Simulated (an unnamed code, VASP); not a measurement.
**Two plane-wave programs on ZnSn4N**

```xyz
6
Lattice="0.0000 4.2684 4.2684 4.2684 0.0000 4.2684 4.2684 4.2684 0.0000" Properties=species:S:1:pos:R:3 pbc="T T T"
Zn    0.0000    0.0000    0.0000
Sn    5.3333    3.2036    3.2036
Sn    5.3333    5.3333    5.3333
Sn    3.2036    5.3333    3.2036
Sn    3.2036    3.2036    5.3333
N     2.1342    2.1342    2.1342
```

Change from the starting cell: species swapped into the LuNi4Sn type (F-43m, No. 216).

Alike in both runs: functional PBE; k mesh 4 × 4 × 4; occupations gaussian, width 0.1 eV; no spin polarisation.

The unnamed code relaxed the structure, and its values are those at the end. VASP's run is a single point on that final structure, the one shown.

|  | VASP | unnamed code |
| --- | --- | --- |
| version | VASP 6.6.1 | unnamed code |
| potentials or method | VASP PAW PBE potentials, release 64 (Zn, Sn_d, N) | scalar-relativistic, plane waves, PAW |
| plane-wave cutoff (eV) | 600 | 420 |
| valence electrons in the cell | 73 | 73 |

VASP gave:

- gap on the k mesh at the Fermi level (eV): none
- pressure (GPa): 0.0
- rms of the force components (eV/Å): 0.015

Task: Estimate the unnamed code's values.

Result: gap on the k mesh at the Fermi level (eV): none; pressure (GPa): 0.1; rms of the force components (eV/Å): 0.016.

A gap of «none» marks a metal or a gap that the smearing closes.

Run times:

- unnamed code: 25 s of wall time on 1 thread of an Intel Xeon at 2.7 GHz, started by `dft run input.yaml --threads 1 --pin off --max-ram 2560MiB --backend cpu --events-out ev --progress --plain --runs-dir out`.

Each run was timed once on a host shared with other jobs, which can slow it. The unnamed code's time covers its whole relaxation, of 5 steps. The unnamed code was a development build. These times show the scale of the cost.
